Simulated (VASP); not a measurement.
Here is a VASP 6.6.1 calculation.

The input INCAR:

```
  PREC = Accurate
  ENCUT = 500
  EDIFF = 1E-6
  ISMEAR = 0
  SIGMA = 0.15
  LREAL = False
  LASPH = True
  NELM = 120
  ALGO = Normal
  ISIF = 2
  LWAVE = False
  LCHARG = False
  GGA = PE
  NBANDS = 24
  GGA_COMPAT = False
```

The input KPOINTS:

```
regular mesh
0
Gamma
  4 4 4
```

POSCAR

```
PdPtSe2
1.0
    1.9066569896      1.1008089248      5.9200784464
   -1.9066569896      1.1008089248      5.9200784464
    0.0000000000     -2.2016178538      5.9200784456
Pd Pt Se
1 1 2
Direct
    0.0000000000      0.0000000000      0.0000000000
    0.5000000000      0.5000000000      0.5000000000
    0.2458912680      0.2458912680      0.2458912680
    0.7541087320      0.7541087320      0.7541087320
```

Potentials or basis: VASP PAW PBE potentials, release 64 (Pd, Pt, Se).

The run is started by

```sh
$ cat potpaw_PBE.64/Pd/POTCAR potpaw_PBE.64/Pt/POTCAR potpaw_PBE.64/Se/POTCAR > POTCAR
$ mpirun -np 1 vasp_std > vasp.out
```

**Question.** What does it give for the band gap on the k mesh?

**Answer.** Zero (bands 16 and 17 overlap by 1.36 eV).

**Question.** What does it give for the largest force?

**Answer.** 0.013 eV/Å.

**Question.** Estimate the pressure.

**Answer.** -0.1 GPa.

Stress tensor (GPa, compression positive):
```
-0.23  0.00  0.00
 0.00 -0.23  0.00
 0.00  0.00  0.08
```

Caveat: the k points lie up to 0.48 Å⁻¹ apart, too coarse for converged energies and pressures of a metal; spin-orbit coupling is left out, which moves the levels of the heavy elements.

Run time: the PBE single point behind this (4 atoms in its input) took 41 s on one MPI rank of Intel Xeon 8481C. The host was shared with other jobs, which can slow a run.
